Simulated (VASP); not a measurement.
# SnSe2 (P-3m1) in VASP: single point with PBEsol

Aim: the single point of SnSe2 with PBEsol.

Everything below comes from runs of VASP 6.6.1. Logs are shortened: lines on timing, memory, paths and dates and some standing lists are left out, and cuts for length are marked.

### 1 The cell of the first run

It takes space group P-3m1 (No. 164, trigonal). Conventional cell: a = 3.809 Å, b = 3.809 Å, c = 6.144 Å, α = 90.00°, β = 90.00°, γ = 120.00°. Within 3.5 Å of Sn (site symmetry -3m) lie 6 Se at 2.69 Å. Within 3.5 Å of Se (site symmetry 3m) lie 3 Sn at 2.69 Å.

### 2 Single point, PBEsol

INCAR reads:

```
SYSTEM = SnSe2
  PREC = Accurate
  ENCUT = 500
  EDIFF = 1E-6
  ISMEAR = 0
  SIGMA = 0.05
  LREAL = .FALSE.
  LASPH = .TRUE.
  NELM = 120
  ALGO = Normal
  ISIF = 2
  LWAVE = .FALSE.
  LCHARG = .FALSE.
  GGA = PS
  NBANDS = 20
  GGA_COMPAT = .FALSE.
```

KPOINTS reads:

```
regular mesh
0
G
  10 10 6
  0 0 0
```

POSCAR reads:

```
SnSe2
1.0
    3.8087387106      0.0000000000      0.0000000000
   -1.9043693554      3.2984644798      0.0000000000
    0.0000000000      0.0000000000      6.1442860333
Sn Se
1 2
Direct
    0.0000000000      0.0000000000      0.0000000000
    0.3333333333      0.6666666667      0.2520000000
    0.6666666667      0.3333333333      0.7480000000
```

Potentials or basis: VASP PAW PBE potentials, release 64 (Sn_d, Se).

Command:

```console
$ cat potpaw_PBE.64/Sn_d/POTCAR potpaw_PBE.64/Se/POTCAR > POTCAR
$ mpirun -np 1 vasp_std > vasp.out
```

OUTCAR:

```text
SYSTEM = SnSe2
   PREC = Accurate
   ENCUT = 500
   EDIFF = 1E-6
   ISMEAR = 0
   LREAL = .FALSE.
   LASPH = .TRUE.
   NELM = 120
   ISIF = 2
   GGA = PS

 ion  position               nearest neighbor table
   1  0.000  0.000  0.000-   2 2.69   3 2.69   3 2.69   2 2.69   3 2.69   2 2.69
   2  0.333  0.667  0.252-   1 2.69   1 2.69   1 2.69
   3  0.667  0.333  0.748-   1 2.69   1 2.69   1 2.69

  LATTYP: Found a hexagonal cell.
 ALAT       =     3.8087387106
 C/A-ratio  =     1.6132075472

  Lattice vectors:

 A1 = (   3.8087387106,   0.0000000000,   0.0000000000)
 A2 = (  -1.9043693554,   3.2984644798,   0.0000000000)
 A3 = (   0.0000000000,   0.0000000000,   6.1442860333)

Analysis of symmetry for initial positions (statically):
=====================================================================
 Subroutine PRICEL returns:
 Original cell was already a primitive cell.

 Routine SETGRP: Setting up the symmetry group for a
 hexagonal supercell.

 Subroutine GETGRP returns: Found 12 space group operations
 (whereof 12 operations were pure point group operations)
 out of a pool of 24 trial point group operations.

The static configuration has the point symmetry D_3d.

Analysis of symmetry for dynamics (positions and initial velocities):
=====================================================================
 Subroutine PRICEL returns:
 Original cell was already a primitive cell.

 Routine SETGRP: Setting up the symmetry group for a
 hexagonal supercell.

 Subroutine GETGRP returns: Found 12 space group operations
 (whereof 12 operations were pure point group operations)
 out of a pool of 24 trial point group operations.

The dynamic configuration has the point symmetry D_3d.

 Subroutine INISYM returns: Found 12 space group operations
 (whereof 12 operations are pure point group operations),
 and found     1 'primitive' translations

----------------------------------------------------------------------------------------

                                     Primitive cell

  volume of cell :      77.1906

  direct lattice vectors                    reciprocal lattice vectors
     3.808738711  0.000000000  0.000000000     0.262554109  0.151585686  0.000000000
    -1.904369355  3.298464480  0.000000000     0.000000000  0.303171371  0.000000000
     0.000000000  0.000000000  6.144286033     0.000000000  0.000000000  0.162752840

  length of vectors
     3.808738711  3.808738711  6.144286033     0.303171371  0.303171371  0.162752840

  position of ions in fractional coordinates (direct lattice)
     0.000000000  0.000000000  0.000000000
     0.333333333  0.666666667  0.252000000
     0.666666667  0.333333333  0.748000000

  ion indices of the primitive-cell ions
   primitive index   ion index
                 1           1
                 2           2
                 3           3

----------------------------------------------------------------------------------------

 KPOINTS: regular mesh

Automatic generation of k-mesh.
 Grid dimensions read from file:
 generate k-points for:   10   10    6

 Generating k-lattice:

  Cartesian coordinates                     Fractional coordinates (reciprocal lattice)
     0.026255411  0.015158569  0.000000000     0.100000000 -0.000000000  0.000000000
     0.000000000  0.030317137  0.000000000     0.000000000  0.100000000  0.000000000
     0.000000000  0.000000000  0.027125473     0.000000000  0.000000000  0.166666667

  Length of vectors
     0.030317137  0.030317137  0.027125473

  Shift w.r.t. Gamma in fractional coordinates (k-lattice)
     0.000000000  0.000000000  0.000000000

 Subroutine IBZKPT returns following result:
 ===========================================

 Found     72 irreducible k-points:

 Following reciprocal coordinates:
            Coordinates               Weight
  0.000000  0.000000  0.000000      1.000000
  0.100000 -0.000000  0.000000      6.000000
  0.200000 -0.000000  0.000000      6.000000
  0.300000 -0.000000  0.000000      6.000000
  0.400000  0.000000  0.000000      6.000000
  0.500000 -0.000000  0.000000      3.000000
[... 16 lines left out ...]
  0.000000  0.400000  0.166667      6.000000
  0.500000 -0.000000  0.166667      6.000000
 [... further k-points ...]
   k-points           NKPTS =     72   k-points in BZ     NKDIM =     72   number of bands    NBANDS=     20
   number of dos      NEDOS =    301   number of ions     NIONS =      3
   total plane-waves  NPLWV =  37632
   dimension x,y,z NGX =    28 NGY =   28 NGZ =   48
   dimension x,y,z NGXF=    56 NGYF=   56 NGZF=   96
   ions per type =               1   2
   NGX,Y,Z   is equivalent  to a cutoff of  12.22, 12.22, 12.99 a.u.
   NGXF,Y,Z  is equivalent  to a cutoff of  24.44, 24.44, 25.97 a.u.
 SYSTEM =  SnSe2
   PREC   = accura    normal or accurate (medium, high low for compatibility)
   ISTART =      0    job   : 0-new  1-cont  2-samecut
   ICHARG =      2    charge: 1-file 2-atom 10-const
   ISPIN  =      1    spin polarized calculation?
   LNONCOLLINEAR =      F non collinear calculations
   LSORBIT =      F    spin-orbit coupling
   LASPH  =      T    aspherical Exc in radial PAW
   ENCUT  =  500.0 eV  36.75 Ry    6.06 a.u.   6.94  6.94 11.20*2*pi/ulx,y,z
   NELM   =    120;   NELMIN=  2; NELMDL= -5     # of ELM steps
   EDIFF  = 0.1E-05   stopping-criterion for ELM
   LREAL  =      F    real-space projection
   EDIFFG = 0.1E-04   stopping-criterion for IOM
   NSW    =      0    number of steps for IOM
   IBRION =     -1    ionic relax: 0-MD 1-quasi-New 2-CG
   NFREE  =      0    steps in history (QN), initial steepest desc. (CG)
   ISIF   =      2    stress and relaxation
   ISYM   =      2    0-nonsym 1-usesym 2-fastsym
   POTIM  = 0.5000    time-step for ionic-motion
   TEBEG  =    0.0;   TEEND  =   0.0 temperature during run
   PSTRESS=    0.0 pullay stress
   NELECT =      26.0000    total number of electrons
   NUPDOWN=      -1.0000    fix difference up-down
   EMIN   =  10.00;   EMAX   =-10.00  energy-range for DOS
   EFERMI =   0.00;   METHOD = LEGACY
   ISMEAR =     0;   SIGMA  =   0.05  broadening in eV -4-tet -1-fermi 0-gaus
   EFERMI_NEDOS =   21; number of points for ismear=-14 and -15
   IALGO  =     38    algorithm
   IMIX   =      4    mixing-type and parameters
     AMIX     =   0.40;   BMIX     =  1.00
     AMIX_MAG =   1.60;   BMIX_MAG =  1.00
  volume/ion in A,a.u.               =      25.73       173.64
  Fermi-wavevector in a.u.,A,eV,Ry     =   1.139054  2.152501 17.652811  1.297445
  Thomas-Fermi vector in A             =   2.275758
   LORBIT       =      0    0 simple, 1 ext, 2 COOP (PROOUT), +10 PAW based schemes
   GGA     = PS    functional components
   LHFCALC =     F    Hartree Fock is set to
   AEXX    =    0.0000 exact exchange contribution
   IVDW    =     0    specifies the selected vdW correction
   LEPSILON=     F    determine dielectric tensor
   LRPA    =     F    only Hartree local field effects (RPA)
 non-spin polarized calculation
 Gauss-broadening in eV      SIGMA  =   0.05
  energy-cutoff  :      500.00
  volume of cell :       77.19
 maximum number of plane-waves:      1975
   NGX = 13   NGY = 13   NGZ = 23

 number of electron      26.0000005 magnetization

 Free energy of the ion-electron system (eV)
  ---------------------------------------------------
  ext. energy  EPLUGINS =         0.00000000
  ---------------------------------------------------
  free energy    TOTEN  =       -12.96495372 eV

  energy without entropy =      -12.96495372  energy(sigma->0) =      -12.96495372

 E-fermi :   4.3749     XC(G=0):  -9.6532

 val. band max:        4.0880200626   @ k =   0.1000   0.1000   0.0000
 cond. band min:       4.7088121543   @ k =   0.5000  -0.0000   0.3333
 fundamental gap:      0.6207920918
 Fermi energy:         4.3749284673

 k-point     1 :       0.0000    0.0000    0.0000
  band No.  band energies     occupation
      1     -17.0965      2.00000
      2     -17.0965      2.00000
      3     -17.0572      2.00000
      4     -17.0426      2.00000
      5     -17.0426      2.00000
      6      -9.9194      2.00000
[... 12 lines left out ...]
     19      12.9839      0.00000
     20      12.9839      0.00000

 k-point     2 :       0.1000   -0.0000    0.0000
  band No.  band energies     occupation
      1     -17.1014      2.00000
      2     -17.0928      2.00000
      3     -17.0543      2.00000
      4     -17.0450      2.00000
      5     -17.0420      2.00000
      6      -9.8189      2.00000
[... 12 lines left out ...]
     19      12.3934      0.00000
     20      13.0983      0.00000

 k-point     3 :       0.2000   -0.0000    0.0000
  band No.  band energies     occupation
      1     -17.1156      2.00000
      2     -17.0846      2.00000
      3     -17.0532      2.00000
      4     -17.0435      2.00000
      5     -17.0388      2.00000
      6      -9.5264      2.00000
[... 12 lines left out ...]
     19      12.0815      0.00000
     20      13.3567      0.00000

 k-point     4 :       0.3000   -0.0000    0.0000
  band No.  band energies     occupation
      1     -17.1346      2.00000
      2     -17.0782      2.00000
      3     -17.0596      2.00000
      4     -17.0324      2.00000
      5     -17.0312      2.00000
      6      -9.0772      2.00000
[... 12 lines left out ...]
     19      12.5728      0.00000
     20      13.6404      0.00000

 k-point     5 :       0.4000    0.0000    0.0000
  band No.  band energies     occupation
      1     -17.1504      2.00000
      2     -17.0759      2.00000
      3     -17.0647      2.00000
      4     -17.0230      2.00000
      5     -17.0220      2.00000
      6      -8.5642      2.00000
[... 12 lines left out ...]
     19      13.5238      0.00000
     20      14.2442      0.00000
[... 353 lines left out ...]
      6      -9.0415      2.00000
[... 12 lines left out ...]
     19      12.2491      0.00000
     20      12.9159      0.00000

 k-point    22 :       0.4000    0.0000    0.1667
  band No.  band energies     occupation
      1     -17.1505      2.00000
      2     -17.0759      2.00000
      3     -17.0647      2.00000
      4     -17.0229      2.00000
      5     -17.0221      2.00000
      6      -8.5348      2.00000
[... 12 lines left out ...]
     19      13.8655      0.00000
     20      14.9041      0.00000

 k-point    23 :       0.0000    0.4000    0.1667
  band No.  band energies     occupation
      1     -17.1505      2.00000
      2     -17.0759      2.00000
      3     -17.0647      2.00000
      4     -17.0229      2.00000
      5     -17.0220      2.00000
      6      -8.5357      2.00000
[... 12 lines left out ...]
     19      12.8100      0.00000
     20      14.1332      0.00000

 k-point    24 :       0.5000   -0.0000    0.1667
  band No.  band energies     occupation
      1     -17.1566      2.00000
      2     -17.0755      2.00000
      3     -17.0666      2.00000
      4     -17.0193      2.00000
      5     -17.0181      2.00000
      6      -8.2385      2.00000
[... 12 lines left out ...]
     19      13.5500      0.00000
     20      14.9653      0.00000

 [... further k-points ...]

------------------------ aborting loop because EDIFF is reached ----------------------------------------

  FORCE on cell =-STRESS in cart. coord.  units (eV):
  Direction    XX          YY          ZZ          XY          YZ          ZX
  --------------------------------------------------------------------------------------
  -------------------------------------------------------------------------------------
  Total        0.7188563      0.7188563      1.2939290     -0.0000000      0.0000000     -0.0000000
  in kB       14.9206664     14.9206664     26.8569451     -0.0000000      0.0000000     -0.0000000
  external PRESSURE =      18.8994260 kB  Pullay stress =       0.0000000 kB

 VOLUME and BASIS-vectors are now :
 -----------------------------------------------------------------------------
  energy-cutoff  :      500.00
  volume of cell :       77.19
      direct lattice vectors                 reciprocal lattice vectors
     3.808738711  0.000000000  0.000000000     0.262554109  0.151585686  0.000000000
    -1.904369355  3.298464480  0.000000000     0.000000000  0.303171371  0.000000000
     0.000000000  0.000000000  6.144286033     0.000000000  0.000000000  0.162752840

 POSITION                                       TOTAL-FORCE (eV/Angst)
 -----------------------------------------------------------------------------------
      0.00000      0.00000      0.00000        -0.000000      0.000000      0.000000
     -0.00000      2.19898      1.54836         0.000000     -0.000000      0.421742
      1.90437      1.09949      4.59593        -0.000000      0.000000     -0.421742
 -----------------------------------------------------------------------------------
    total drift:                                0.000000     -0.000000      0.000000

  FREE ENERGIE OF THE ION-ELECTRON SYSTEM (eV)
  ---------------------------------------------------
  free  energy   TOTEN  =       -12.9649537172 eV

  energy  without entropy=      -12.9649537172  energy(sigma->0) =      -12.96495372
```

It took 89 s on 1 thread of Intel Xeon Platinum 8259CL at 2.50GHz (Skylake/Cascade Lake), shared host; peak memory 0.25 GiB.

What came out:

| Property | Result |
| --- | --- |
| Free energy | -12.9650 eV |
| Pressure | 1.9 GPa |
| Largest force | 0.422 eV/Å |
| Band gap on the k mesh | 0.62 eV (least direct gap 1.02 eV) |

Forces on the atoms (eV/Å):
```
Sn   0.000  0.000  0.000
Se   0.000  0.000  0.422
Se   0.000  0.000 -0.422
```

Stress tensor (GPa, compression positive):
```
1.49 0.00 0.00
0.00 1.49 0.00
0.00 0.00 2.69
```

Caveat: semilocal functionals underestimate gaps, and a narrow one can read as zero; the PAW data sets were made with another functional, which shifts forces and pressure a little; spin-orbit coupling is left out, which moves the levels of the heavy elements; this functional lacks dispersion, which binds layers or chains, so the pressure and a relaxed spacing across them are unreliable. A k mesh can miss the band edges.
